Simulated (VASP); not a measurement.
# W14S27 (a cell with a defect) in VASP: a series of runs

The runs below take W14S27 (a cell with a defect) through single point, with PBEsol.

Program: VASP 6.6.1. These are calculated values, not measurements. Logs are shortened: lines on timing, memory, paths and dates and some standing lists are left out, and cuts for length are marked.

### 1 The cell of the first run

The cell holds a defect, 41 atoms: a = 8.324 Å, b = 8.324 Å, c = 12.705 Å, α = 90.00°, β = 90.00°, γ = 120.00°.

### 2 Single point, PBEsol (atoms taken out, then relaxed in part)

Contents of INCAR:

```
PREC = Accurate ; ENCUT = 520
EDIFF = 1E-6 ; ISMEAR = 0
SIGMA = 0.01 ; LREAL = Auto
LASPH = True ; NELM = 100
ALGO = Normal ; ISIF = 2
LWAVE = False ; LCHARG = False
GGA = PS ; NBANDS = 205
LUSENCCL = False
```

Contents of KPOINTS:

```
Automatic mesh
0
Gamma
  2 2 2
```

Contents of POSCAR:

```
W14S27
1.0
    6.2921674577     -5.4491768533      0.0000000000
   -7.8652093135     -2.7245884366      0.0000000000
    0.0000000000      0.0000000000    -12.7046047228
W S
14 27
Direct
    0.3331686882      0.6662334832      0.7504707285
    0.9046430360      0.5233744834      0.7500312242
    0.4760273726      0.3805711673      0.7500332130
    0.0474522168      0.2376759733      0.7500342772
    0.6188307680      0.0947570739      0.7500322805
    0.1903244459      0.9519489367      0.7500332682
    0.7617308921      0.8090808279      0.7500332882
    0.5171147183      0.6206254503      0.2483820121
    0.1035517754      0.4822358709      0.2483518182
    0.6664893972      0.3329195690      0.2531785280
    0.2392314026      0.1924980708      0.2511980448
    0.8069144558      0.0460105560      0.2512067132
    0.3787542730      0.8957767124      0.2484091287
    0.9533690711      0.7601822566      0.2512073852
    0.9139910333      0.5258659674      0.3742539838
    0.4735640139      0.3874607862      0.3742588067
    0.0514239126      0.2441726880      0.3731386644
    0.6119888713      0.0854884599      0.3742581728
    0.1928433585      0.9480245388      0.3731761416
    0.7552181370      0.8065426338      0.3731622729
    0.5238572353      0.6185784790      0.8736105841
    0.0948184552      0.4755455531      0.8736081993
    0.6664980250      0.3328988894      0.8733866527
    0.2379268500      0.1900147735      0.8734208549
    0.8093852607      0.0472106213      0.8734216759
    0.3808257964      0.9045747703      0.8736104852
    0.9521926376      0.7614730360      0.8734196191
    0.3331307299      0.6662274691      0.1223108747
    0.9047136487      0.5205656513      0.1284008608
    0.4787901288      0.3834846053      0.1284332025
    0.0469417420      0.2395270418      0.1277907557
    0.6158878281      0.0946163486      0.1284495036
    0.1926790668      0.9524278344      0.1277959800
    0.7598315423      0.8066727898      0.1278105350
    0.5233986306      0.6187337260      0.6268511592
    0.0954364428      0.4760064620      0.6268490083
    0.6664977818      0.3329008294      0.6265883257
    0.2379519774      0.1901003691      0.6266082150
    0.8093095668      0.0471594453      0.6266067604
    0.3806748958      0.9039656296      0.6268493222
    0.9522489558      0.7614538422      0.6266079013
```

Potentials or basis: VASP PAW PBE potentials, release 64 (W_sv, S).

On the command line:

```bash
> cat potpaw_PBE.64/W_sv/POTCAR potpaw_PBE.64/S/POTCAR > POTCAR
> mpirun -np 1 vasp_std > vasp.out
```

OUTCAR:

```text
PREC = Accurate
   ENCUT = 520
   EDIFF = 1E-6
   ISMEAR = 0
   LREAL = Auto
   LASPH = True
   NELM = 100
   ISIF = 2
   GGA = PS

 ion  position               nearest neighbor table
   1  0.333  0.666  0.750-  26 2.40  21 2.40  22 2.40  35 2.40  40 2.40  36 2.40   3 3.15   5 3.15
                             2 3.15   4 3.15   6 3.15   7 3.15
   2  0.905  0.523  0.750-  36 2.40  23 2.40  27 2.40  41 2.40  22 2.40  37 2.40   4 3.15   1 3.15
                             6 3.15   7 3.15   3 3.15   5 3.15
   3  0.476  0.381  0.750-  35 2.40  23 2.40  24 2.40  38 2.40  21 2.40  37 2.40   7 3.15   1 3.15
                             4 3.15   6 3.15   2 3.15   5 3.15
   4  0.047  0.238  0.750-  36 2.40  25 2.40  24 2.40  38 2.40  39 2.40  22 2.40   2 3.15   1 3.15
                             3 3.15   7 3.15   6 3.15   5 3.15
   5  0.619  0.095  0.750-  40 2.40  23 2.40  25 2.40  39 2.40  26 2.40  37 2.40   6 3.15   1 3.15
                             7 3.15   4 3.15   2 3.15   3 3.15
   6  0.190  0.952  0.750-  40 2.40  24 2.40  27 2.40  41 2.40  38 2.40  26 2.40   5 3.15   1 3.15
                             2 3.15   7 3.15   4 3.15   3 3.15
   7  0.762  0.809  0.750-  35 2.40  27 2.40  25 2.40  39 2.40  41 2.40  21 2.40   3 3.15   1 3.15
                             5 3.15   6 3.15   4 3.15   2 3.15
   8  0.517  0.621  0.248-  28 2.37  30 2.39  34 2.39  16 2.40  20 2.40  13 3.03   9 3.04  11 3.13
                            12 3.13  10 3.20  14 3.21
   9  0.104  0.482  0.248-  28 2.37  29 2.39  31 2.39  15 2.40  17 2.40  13 3.03   8 3.04  14 3.13
[... 36 lines left out ...]
  40  0.381  0.904  0.627-   6 2.40   5 2.40   1 2.40
  41  0.952  0.761  0.627-   2 2.40   6 2.40   7 2.40

  LATTYP: Found a hexagonal cell.
 ALAT       =     8.3237551438
 C/A-ratio  =     1.5263068775

  Lattice vectors:

 A1 = (   6.2921674577,  -5.4491768533,   0.0000000000)
 A2 = (  -7.8652093135,  -2.7245884366,   0.0000000000)
 A3 = (   0.0000000000,   0.0000000000, -12.7046047228)

Analysis of symmetry for initial positions (statically):
=====================================================================
 Subroutine PRICEL returns:
 Original cell was already a primitive cell.

 Routine SETGRP: Setting up the symmetry group for a
 hexagonal supercell.

 Subroutine GETGRP returns: Found  1 space group operations
 (whereof  1 operations were pure point group operations)
 out of a pool of 24 trial point group operations.

The static configuration has the point symmetry C_1 .

Analysis of symmetry for dynamics (positions and initial velocities):
=====================================================================
 Subroutine PRICEL returns:
 Original cell was already a primitive cell.

 Routine SETGRP: Setting up the symmetry group for a
 hexagonal supercell.

 Subroutine GETGRP returns: Found  1 space group operations
 (whereof  1 operations were pure point group operations)
[... 176 lines left out ...]
   EMIN   =  10.00;   EMAX   =-10.00  energy-range for DOS
   EFERMI =   0.00;   METHOD = LEGACY
   ISMEAR =     0;   SIGMA  =   0.01  broadening in eV -4-tet -1-fermi 0-gaus
   EFERMI_NEDOS =   21; number of points for ismear=-14 and -15
   IALGO  =     38    algorithm
   IMIX   =      4    mixing-type and parameters
     AMIX     =   0.40;   BMIX     =  1.00
     AMIX_MAG =   1.60;   BMIX_MAG =  1.00
  volume/ion in A,a.u.               =      18.59       125.47
  Fermi-wavevector in a.u.,A,eV,Ry     =   1.272504  2.404683 22.031446  1.619266
  Thomas-Fermi vector in A             =   2.405378
   LORBIT       =      0    0 simple, 1 ext, 2 COOP (PROOUT), +10 PAW based schemes
   GGA     = PS    functional components
   LHFCALC =     F    Hartree Fock is set to
   AEXX    =    0.0000 exact exchange contribution
   IVDW    =     0    specifies the selected vdW correction
   LEPSILON=     F    determine dielectric tensor
   LRPA    =     F    only Hartree local field effects (RPA)
 non-spin polarized calculation
 Gauss-broadening in eV      SIGMA  =   0.01
  energy-cutoff  :      520.00
  volume of cell :      762.31
 maximum number of plane-waves:     20579
 NGX is ok and might be reduce to    64

 number of electron     357.9999986 magnetization

 Free energy of the ion-electron system (eV)
  ---------------------------------------------------
  ext. energy  EPLUGINS =         0.00000000
  ---------------------------------------------------
  free energy    TOTEN  =      -346.43081538 eV

  energy without entropy =     -346.43081538  energy(sigma->0) =     -346.43081538

 E-fermi :   6.8496     XC(G=0): -10.8075

 val. band max:        6.6981754759   @ k =   0.0000   0.0000   0.0000
 cond. band min:       7.4735762354   @ k =   0.0000   0.5000   0.0000
 fundamental gap:      0.7754007595
 Fermi energy:         6.8496241405

 k-point     1 :       0.0000    0.0000    0.0000
  band No.  band energies     occupation
      1     -67.7434      2.00000
      2     -67.7353      2.00000
      3     -67.7352      2.00000
      4     -67.7112      2.00000
      5     -67.6995      2.00000
      6     -67.6943      2.00000
[... 1541 lines left out ...]
    190       8.6454      0.00000
    191       8.6605      0.00000
 [bands above 191 left out]

------------------------ aborting loop because EDIFF is reached ----------------------------------------

  FORCE on cell =-STRESS in cart. coord.  units (eV):
  Direction    XX          YY          ZZ          XY          YZ          ZX
  --------------------------------------------------------------------------------------
  -------------------------------------------------------------------------------------
  Total       -7.7470858     -7.7423427      0.5853550      0.0054624     -0.0188880     -0.0061658
  in kB      -16.2824056    -16.2724366      1.2302675      0.0114807     -0.0396977     -0.0129589
  external PRESSURE =     -10.4415249 kB  Pullay stress =       0.0000000 kB

 VOLUME and BASIS-vectors are now :
 -----------------------------------------------------------------------------
  energy-cutoff  :      520.00
  volume of cell :      762.31
      direct lattice vectors                 reciprocal lattice vectors
     6.292167458 -5.449176853  0.000000000     0.045407928 -0.131081397  0.000000000
    -7.865209314 -2.724588437  0.000000000    -0.090815856 -0.104865118 -0.000000000
     0.000000000  0.000000000-12.704604723     0.000000000 -0.000000000 -0.078711618

 POSITION                                       TOTAL-FORCE (eV/Angst)
 -----------------------------------------------------------------------------------
     -3.14371     -3.63071     -9.53443        -0.000247      0.000057      0.000860
      1.57572     -6.35554     -9.52885         0.000630     -0.000929     -0.000615
      0.00197     -3.63086     -9.52888        -0.001112     -0.000461     -0.000258
     -1.57079     -0.90614     -9.52889         0.000134     -0.000153     -0.000309
      3.14850     -3.63029     -9.52886         0.000519      0.001211     -0.000425
     -6.28972     -3.63078     -9.52888         0.001345     -0.000613     -0.000624
[... 33 lines left out ...]
     -4.71461     -4.53730     -7.96387        -0.001275      0.001037      0.020136
      0.00272     -7.26362     -7.96081        -0.000022     -0.001636      0.019888
 -----------------------------------------------------------------------------------
    total drift:                                0.002726      0.003351      0.002074

  FREE ENERGIE OF THE ION-ELECTRON SYSTEM (eV)
  ---------------------------------------------------
  free  energy   TOTEN  =      -346.4308153809 eV

  energy  without entropy=     -346.4308153809  energy(sigma->0) =     -346.43081538
```

OSZICAR:

```text
N       E                     dE             d eps       ncg     rms          rms(c)
DAV:   1     0.414530481529E+04    0.41453E+04   -0.19210E+05  3624   0.174E+03
DAV:   2     0.133457525360E+02   -0.41320E+04   -0.40336E+04  3760   0.488E+02
DAV:   3    -0.348542839840E+03   -0.36189E+03   -0.35400E+03  3959   0.133E+02
DAV:   4    -0.363672269102E+03   -0.15129E+02   -0.15018E+02  3776   0.266E+01
DAV:   5    -0.364345295143E+03   -0.67303E+00   -0.67108E+00  4400   0.526E+00    0.102E+02
DAV:   6    -0.348837368000E+03    0.15508E+02   -0.86776E+01  4032   0.214E+01    0.456E+01
DAV:   7    -0.347070953686E+03    0.17664E+01   -0.23633E+01  3723   0.885E+00    0.148E+01
DAV:   8    -0.346451155761E+03    0.61980E+00   -0.31298E+00  3848   0.421E+00    0.471E+00
DAV:   9    -0.346443659225E+03    0.74965E-02   -0.62396E-01  4184   0.141E+00    0.250E+00
DAV:  10    -0.346434174125E+03    0.94851E-02   -0.20407E-01  4136   0.112E+00    0.915E-01
DAV:  11    -0.346430490937E+03    0.36832E-02   -0.25634E-02  4104   0.420E-01    0.184E-01
DAV:  12    -0.346430593877E+03   -0.10294E-03   -0.35271E-03  4120   0.181E-01    0.142E-01
DAV:  13    -0.346430689158E+03   -0.95281E-04   -0.42098E-04  4272   0.623E-02    0.546E-02
DAV:  14    -0.346430797920E+03   -0.10876E-03   -0.11828E-04  3808   0.287E-02    0.206E-02
DAV:  15    -0.346430808026E+03   -0.10106E-04   -0.19497E-05  4120   0.152E-02    0.946E-03
DAV:  16    -0.346430812100E+03   -0.40744E-05   -0.58140E-06  3464   0.760E-03    0.716E-03
DAV:  17    -0.346430814934E+03   -0.28341E-05   -0.32554E-06  2928   0.469E-03    0.322E-03
DAV:  18    -0.346430815381E+03   -0.44678E-06   -0.82514E-07  2368   0.205E-03
   1 F= -.34643082E+03 E0= -.34643082E+03  d E =-.171997-102
```

stdout:

```text
Offloading initialized ...    1 GPUs detected
 POSCAR found type information on POSCAR W S
 POSCAR found :  2 types and      41 ions
 scaLAPACK will be used selectively (only on CPU)
 -----------------------------------------------------------------------------
|                                                                             |
|                                                                             |
|     You enforced a specific xc type in the INCAR file but a different       |
|     I HOPE YOU KNOW WHAT YOU ARE DOING!                                     |
|                                                                             |
 -----------------------------------------------------------------------------

 LDA part: xc-table for (Slater+PW92), standard interpolation
 POSCAR, INCAR and KPOINTS ok, starting setup
 FFT: planning ... GRIDC
 FFT: planning ... GRID_SOFT
 FFT: planning ... GRID
 WAVECAR not read
 entering main loop
```

It took 2 min on 1 × NVIDIA H100 80GB with 1 thread of Intel Xeon 8481C, shared host; peak memory 1.9 GiB.

What came out:

```
Free energy            : -346.4308 eV
Pressure               : -1.0 GPa
Largest force          : 0.027 eV/Å
Band gap on the k mesh : 0.78 eV
```

Forces on the atoms (eV/Å):
```
W    0.000  0.000  0.001
W    0.001 -0.001 -0.001
W   -0.001  0.000  0.000
W    0.000  0.000  0.000
W    0.001  0.001  0.000
W    0.001 -0.001 -0.001
W    0.000  0.002 -0.001
W   -0.004 -0.002  0.004
W    0.001 -0.002  0.002
W    0.001 -0.001  0.008
W    0.002  0.004  0.004
W   -0.004 -0.003  0.006
W   -0.004  0.003  0.010
W   -0.003  0.001  0.007
S    0.001  0.000 -0.024
S    0.000  0.003 -0.026
S   -0.001  0.003 -0.027
S    0.005  0.002 -0.025
S    0.000  0.000 -0.023
S    0.003 -0.001 -0.026
S    0.000  0.001 -0.020
S    0.002  0.000 -0.021
S    0.000  0.000 -0.022
S   -0.001  0.001 -0.021
S    0.000  0.000 -0.021
S   -0.001  0.001 -0.021
S    0.000 -0.002 -0.021
S    0.001 -0.002  0.019
S    0.000 -0.005  0.015
S   -0.003 -0.001  0.020
S    0.001  0.001  0.018
S    0.002  0.002  0.017
S    0.003 -0.002  0.013
S   -0.001 -0.001  0.018
S   -0.001  0.000  0.021
S    0.001 -0.001  0.020
S    0.001  0.000  0.020
S   -0.001  0.001  0.020
S    0.000  0.000  0.020
S   -0.001  0.001  0.020
S    0.000 -0.002  0.020
```

Levels at points of the mesh, in eV from the valence-band top:
```
           k point  band 177  band 178  band 179  band 180  band 181  band 182
(0.00, 0.00, 0.00)     -1.12     -0.72      0.00      0.97      0.97      1.50
(0.50, 0.00, 0.00)     -0.83     -0.80     -0.74      0.78      0.94      1.53
(0.00, 0.50, 0.00)     -0.83     -0.80     -0.74      0.78      0.94      1.53
(0.50, 0.50, 0.00)     -0.83     -0.80     -0.74      0.78      0.94      1.53
(0.00, 0.00, 0.50)     -0.96     -0.28     -0.25      0.98      0.98      1.69
(0.50, 0.00, 0.50)     -0.86     -0.84     -0.75      0.78      0.97      1.73
(0.00, 0.50, 0.50)     -0.86     -0.84     -0.75      0.78      0.97      1.73
(0.50, 0.50, 0.50)     -0.86     -0.84     -0.75      0.78      0.97      1.73
```

Caveat: the k points lie up to 0.44 Å⁻¹ apart; the cell differs from its parent crystal (atoms taken out, then relaxed in part); the PAW data sets were made with another functional, which shifts forces and pressure a little; spin-orbit coupling is left out, which moves the levels of the heavy elements.

(Continued in part 2 of 2.)
